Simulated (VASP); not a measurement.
**TaAl14N16 (a cell with a defect): single point with PBE**

The system is TaAl14N16 (a cell with a defect).

```
Ta N Al
1.0
     6.25951    0.00000    0.00000
    -3.12976    5.42090    0.00000
     0.00000    0.00000   10.03481
Ta N Al
1 16 14
Direct
  0.33351 0.16692 0.23117
  0.34520 0.15523 0.41557
  0.15757 0.34286 0.18542
  0.33911 0.16131 0.95906
  0.16912 0.33130 0.75734
  0.34407 0.68890 0.44143
  0.15283 0.81233 0.18791
  0.34185 0.68117 0.94153
  0.16962 0.83766 0.68992
  0.81152 0.15635 0.44142
  0.68809 0.34760 0.18791
  0.81926 0.15857 0.94153
  0.66277 0.33081 0.68992
  0.83308 0.66735 0.44775
  0.66902 0.83140 0.19254
  0.83431 0.66612 0.93549
  0.66756 0.83287 0.69032
  0.33624 0.16419 0.75315
  0.16377 0.33666 0.96090
  0.33566 0.66413 0.26110
  0.17172 0.83164 0.49578
  0.33734 0.66900 0.74536
  0.16368 0.82443 0.99420
  0.83629 0.16476 0.26110
  0.66879 0.32870 0.49578
  0.83143 0.16308 0.74536
  0.67600 0.33675 0.99420
  0.83030 0.67012 0.25777
  0.66157 0.83885 0.49735
  0.83295 0.66748 0.74126
  0.66631 0.83412 0.99979
```

| Item | Value |
| --- | --- |
| Program | VASP 6.6.1 |
| Task | single point |
| Functional | PBE |
| Potentials or basis | VASP PAW PBE potentials, release 64 (Ta_pv, N, Al) |
| Cutoff | 520 eV |
| k mesh | 1 × 1 × 1 |
| Occupations | fermi-dirac, width 0.01 eV |
| Spin | no spin polarisation |

```
Largest force : 0.170 eV/Å
```

Forces in eV/Å, atoms in the order of the input:
```
Ta   0.003 -0.002 -0.118
N    0.013 -0.007  0.169
N   -0.085  0.049 -0.013
N   -0.002  0.001 -0.010
N   -0.004  0.002 -0.012
N    0.005  0.002  0.002
N   -0.001 -0.087 -0.012
N    0.000 -0.002  0.004
N    0.001 -0.001 -0.004
N    0.001 -0.005  0.002
N    0.075  0.044 -0.012
N    0.002  0.001  0.004
N    0.001  0.000 -0.004
N   -0.006  0.003  0.004
N   -0.003  0.002  0.000
N    0.000  0.000  0.005
N   -0.001  0.001 -0.007
Al   0.002 -0.001  0.002
Al   0.001 -0.001 -0.003
Al  -0.001 -0.003 -0.018
Al  -0.008 -0.002  0.013
Al   0.001  0.001  0.002
Al   0.002  0.000  0.003
Al   0.002  0.002 -0.018
Al  -0.002  0.008  0.013
Al   0.000 -0.001  0.002
Al   0.001 -0.002  0.003
Al   0.002 -0.001 -0.005
Al   0.005 -0.003  0.004
Al   0.000  0.000  0.003
Al  -0.005  0.003  0.002
```

Levels at points of the mesh, in eV from the Fermi level:
```tsv
k point	band 63	band 64	band 65	band 66	band 67	band 68	band 69	band 70	band 71	band 72
(0.00, 0.00, 0.00)	-2.53	-2.46	-2.08	-1.22	-0.29	1.61	1.67	1.71	1.94	2.42
```

Run time: 3 min on 1 thread of Intel(R) Xeon(R) Processor (Emerald Rapids), with other jobs on the host, peak memory 0.42 GiB.

Caveat: the k points lie up to 1.16 Å⁻¹ apart, too coarse for converged energies, forces and pressures; the cell carries a net charge on a neutralising background, which shifts energy and pressure; the cell is charged against a uniform background, so pressure and absolute levels hang on convention; spin-orbit coupling is left out, which moves the levels of the heavy elements.
